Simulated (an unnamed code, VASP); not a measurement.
**Cd2I3 in VASP and in the unnamed code**

File INCAR:

```
SYSTEM = Cd2I3
PREC = Accurate
ENCUT = 600
EDIFF = 1E-6
ISMEAR = 0
SIGMA = 0.1
LREAL = .False.
LASPH = .True.
NELM = 60
ALGO = Normal
ISIF = 3
LWAVE = .False.
LCHARG = .False.
GGA = PE
IBRION = 2
NSW = 90
EDIFFG = -0.04
```

File KPOINTS:

```
Automatic mesh
0
Gamma
  3 3 4
  0 0 0
```

Contents of POSCAR:

```
Cd2I3
1.0
    6.0495551200      0.0000000000      0.0000000000
   -3.0247775600      5.2390684200      0.0000000000
    0.0000000000      0.0000000000      5.8477023800
Cd I
2 3
Direct
    0.3333333300      0.6666666700      0.0000000000
    0.0000000000      0.0000000000      0.5000000000
    0.3333333300      0.6666666700      0.5000000000
    0.0000000000      0.0000000000      0.2016921100
    0.0000000000      0.0000000000      0.7983078900
```

Input for the unnamed code:

```yaml
crystal:
  lattice:
    - [6.04955512, 0.0, 0.0]
    - [-3.02477756, 5.23906842, 0.0]
    - [0.0, 0.0, 5.84770238]
  atoms:
    - { symbol: Cd, position: [0.33333333, 0.66666667, 0.0] }
    - { symbol: Cd, position: [0.0, 0.0, 0.5] }
    - { symbol: I, position: [0.33333333, 0.66666667, 0.5] }
    - { symbol: I, position: [0.0, 0.0, 0.20169211] }
    - { symbol: I, position: [0.0, 0.0, 0.79830789] }
basis:
  ecutwfc: 420
kpoints:
  mp_grid: { grid: [3, 3, 4] }
hamiltonian:
  xc: pbe
scf:
  occupations: { method: gaussian, width: 0.1 }
  lower_state_search: "off"
output:
  forces: true
  stress: true
  eigenvalues: true
relax:
  adjacent_minimum: "off"
  f_tol: 0.04
  max_steps: 70
  cell: { stress_tol: 0.4 }
```

Alike in both runs: task relaxation of cell and atoms; functional PBE; k mesh 3 × 3 × 4; occupations gaussian, width 0.1 eV; no spin polarisation.

```csv
,VASP,unnamed code
version,VASP 6.6.1,unnamed code
potentials or method,"VASP PAW PBE potentials, release 64 (Cd, I), cutoff 600 eV","scalar-relativistic, plane waves, PAW"
valence electrons in the cell,45,91
```

```csv
,VASP,unnamed code,unnamed code less VASP
"gap on the k mesh at the Fermi level, each at its own relaxed structure (eV)",none,none,-
relaxed volume (Å³/atom),42.94,43.73,+0.790
relaxed length of the cell vector where the two differ most in proportion (Å),9.386,9.545,+0.1586
```

A gap of «none» marks a metal or a gap that the smearing closes. VASP's potentials hold 45 valence electrons a cell and the unnamed code's 91, so a difference there can come from the potentials and not from the codes.

The k mesh is coarse, so the values compare programs but aren't converged. Spin-orbit coupling is off throughout. Noted on VASP's run: the volume moved by over 15 %.

Cost of the runs:

|  | VASP | unnamed code |
| --- | --- | --- |
| wall time | not given | 116 s |
| run on | 1 core | 1 thread |
| processor | Intel Xeon 8259CL | AMD EPYC 9R14 (Zen 4) |
| launch command | `mpirun -np 1 vasp_std > vasp.out` | `dft run input.yaml --threads 1 --pin off --max-ram 2560MiB --backend cpu --events-out ev --progress --plain --runs-dir out` |

Each run was timed once on a shared host, so it is rough. The unnamed code's time covers its whole relaxation, of 23 steps. The unnamed code was a development build. These times show the scale of the cost.
